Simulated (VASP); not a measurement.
Au (a cell with a defect): single point with PBE

The system is Au (a cell with a defect).

```xyz
15
Lattice="-4.1681 4.1681 4.1681 4.1681 -4.1681 4.1681 4.1681 4.1681 -4.1681" Properties=species:S:1:pos:R:3 pbc="T T T"
Au    2.0551    0.0009    2.0578
Au    4.1714    2.1163   -2.1098
Au    4.1711    0.0005    0.0055
Au    4.1712   -2.1156    2.1216
Au    2.1201    4.1688   -2.1110
Au    2.0554    2.0540    0.0055
Au    2.1189   -2.1155    4.1742
Au    0.0029    4.1693    0.0053
Au    0.0029    2.0537    2.0578
Au    0.0031    0.0012    4.1741
Au    4.1715    2.1174    2.1208
Au   -2.1134    4.1692    2.1224
Au   -2.1130    2.1162    4.1736
Au    2.1183    4.1692    2.1210
Au    2.1191    2.1174    4.1738
```

* Program: VASP 6.6.1
* Task: single point
* Functional: PBE
* Potentials or basis: VASP PAW PBE potentials, release 64 (Au)
* Cutoff: 400 eV
* k mesh: 3 × 3 × 3
* Occupations: fermi-dirac, width 0.5 eV
* Spin: no spin polarisation

The pressure is -3.1 GPa. The largest force is 0.007 eV/Å and the band gap on the k mesh is zero (an odd number of electrons rules out a gap without spin polarisation).

Forces on the atoms (eV/Å):
```
Au   0.004  0.001  0.003
Au   0.000 -0.001  0.002
Au  -0.001  0.000  0.003
Au  -0.002  0.006 -0.001
Au  -0.005  0.000  0.005
Au   0.002  0.000  0.001
Au  -0.001  0.005 -0.003
Au  -0.002  0.000 -0.002
Au   0.002  0.001  0.003
Au   0.002  0.000 -0.003
Au  -0.003 -0.006  0.000
Au   0.005  0.000 -0.005
Au   0.003 -0.001  0.001
Au  -0.001 -0.001 -0.001
Au  -0.001 -0.005 -0.002
```

Levels at points of the mesh, in eV from the Fermi level:
| k point | band 80 | band 81 | band 82 | band 83 | band 84 | band 85 | band 86 | band 87 |
| --- | --- | --- | --- | --- | --- | --- | --- | --- |
| (0.00, 0.00, 0.00) | -0.55 | -0.55 | -0.27 | -0.27 | -0.26 | -0.22 | -0.22 | -0.22 |

Wall time 7.6 min on 1 thread of Oxide Virtual Turin-like Processor, with other jobs on the host, peak memory 0.39 GiB.

Caveat: so wide a smearing shifts energies and pressures; spin-orbit coupling is left out, which moves the levels of the heavy elements.
